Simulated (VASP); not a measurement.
Input of a VASP 6.6.1 run:

INCAR

```
SYSTEM = Zn
PREC     = Accurate       ! precision mode
ENCUT    = 520            ! plane-wave cutoff, eV
EDIFF    = 1E-6           ! SCF threshold, eV
ISMEAR   = -1             ! smearing method
SIGMA    = 0.03           ! smearing width, eV
LREAL    = .FALSE.        ! projectors in reciprocal space
LASPH    = .TRUE.         ! aspherical terms in the spheres
NELM     = 60             ! most SCF steps
ALGO     = Normal         ! electronic algorithm
ISIF     = 2              ! what is computed and relaxed
LWAVE    = .FALSE.        ! write WAVECAR
LCHARG   = .TRUE.         ! write CHGCAR
GGA      = PS             ! functional
LELF     = .TRUE.         ! ELF
LVHAR    = .TRUE.       
NBANDS   = 19             ! bands
```

Contents of KPOINTS:

```
regular mesh
0
G
  18 18 8
  0 0 0
```

The input POSCAR:

```
Zn
1.0
    2.6647980532     -0.0266479805     -0.0266479805
   -1.3554768547      2.3211068003     -0.0097538378
   -0.0494670000     -0.0494670000      4.9467000000
Zn
2
Direct
    0.3333333333      0.6666666667      0.2500000000
    0.6666666667      0.3333333333      0.7500000000
```

Potentials or basis: VASP PAW PBE potentials, release 64 (Zn).

Launch:

```console
$ cat potpaw_PBE.64/Zn/POTCAR > POTCAR
$ mpirun -np 1 vasp_std > vasp.out
```

Q: Estimate the largest force.

A: 0.006 eV/Å.

Q: Predict the band gap on the k mesh.

A: Zero (bands 12 and 13 overlap by 4.70 eV).

Q: What does it give for the pressure?

A: -4.9 GPa.

Forces on the atoms (eV/Å):
```
Zn  -0.006  0.001  0.000
Zn   0.006 -0.001  0.000
```

Caveat: the cell differs from its parent crystal (equal xy, yz and zx shear strains of -2 %); the cell stands under tension; the PAW data sets were made with another functional, which shifts forces and pressure a little.

Run time: the PBEsol single point behind this (2 atoms in its input) took 11 min of wall time on one MPI rank of Intel Xeon 8481C. The host was shared, so the time is rough.
